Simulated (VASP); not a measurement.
Input of a VASP 6.6.1 run:

Contents of INCAR:

```
SYSTEM = Ba2Sr2Pd2F11
PREC = Accurate
ENCUT = 520
EDIFF = 1E-6
ISMEAR = -1
SIGMA = 0.05
LREAL = .False.
LASPH = .True.
NELM = 120
ALGO = Normal
ISIF = 2
LWAVE = .False.
LCHARG = .False.
GGA = PE
IVDW = 12
NELECT = 136.0
NBANDS = 82
GGA_COMPAT = .False.
```

File KPOINTS:

```
regular mesh
0
Gamma
  2 2 2
  0 0 0
```

The input POSCAR:

```
Ba2Sr2Pd2F11
1.0
    6.1872080000      0.0000000000      0.0000000000
    0.0000000000      3.1076780000      8.7529930000
    0.0000000000     -3.1076780000      8.7529930000
Ba Sr Pd F
2 2 2 11
Direct
    0.7052777279      0.6499644571      0.7344648461
    0.1790791582      0.0695712307      0.2572998178
    0.6484346413      0.2660649575      0.4752243363
    0.1436350612      0.7969043986      0.9488184644
    0.6765248558      0.9720496876      1.0550055151
    0.1759759814      0.4439904635      0.5801049516
    0.8280148332      0.4170430791      0.1403091317
    0.4143387454     -0.0777539805      0.6163011951
    0.9344764230     -0.0482033091      0.6413147169
    0.8074401249      0.8583357034      0.3399744060
    0.5298027802      0.1721501968      1.0351739722
    0.3506589725      0.6959255775      0.4962266383
    1.0200562192      0.4144970671      0.7861893724
    0.4580256555      0.0186377198      0.8351959346
    0.7945910336      0.6929601151      0.1765938764
    1.0299637575      0.1924430381      0.6817150927
    0.3498508536      0.5208216465      0.3367935715
```

Potentials or basis: VASP PAW PBE potentials, release 64 (Ba_sv, Sr_sv, Pd, F).

The run is started by

```sh
$ cat potpaw_PBE.64/Ba_sv/POTCAR potpaw_PBE.64/Sr_sv/POTCAR potpaw_PBE.64/Pd/POTCAR potpaw_PBE.64/F/POTCAR > POTCAR
$ mpirun -np 1 vasp_std > vasp.out
```

(1) Estimate the largest force.

(2) What does it give for the dispersion energy per atom?

Answers

(1) 2.288 eV/Å.

(2) -0.131 eV.

Caveat: the k points lie up to 0.54 Å⁻¹ apart; the cell carries a net charge on a neutralising background, which shifts energy and pressure; the atoms stand as in a frame of molecular dynamics.

Cost: the PBE+D3(BJ) single point behind this (17 atoms in its input) needed 15 min (wall time) on one MPI rank of Intel Xeon 8259CL. The host was shared, so the time is rough.
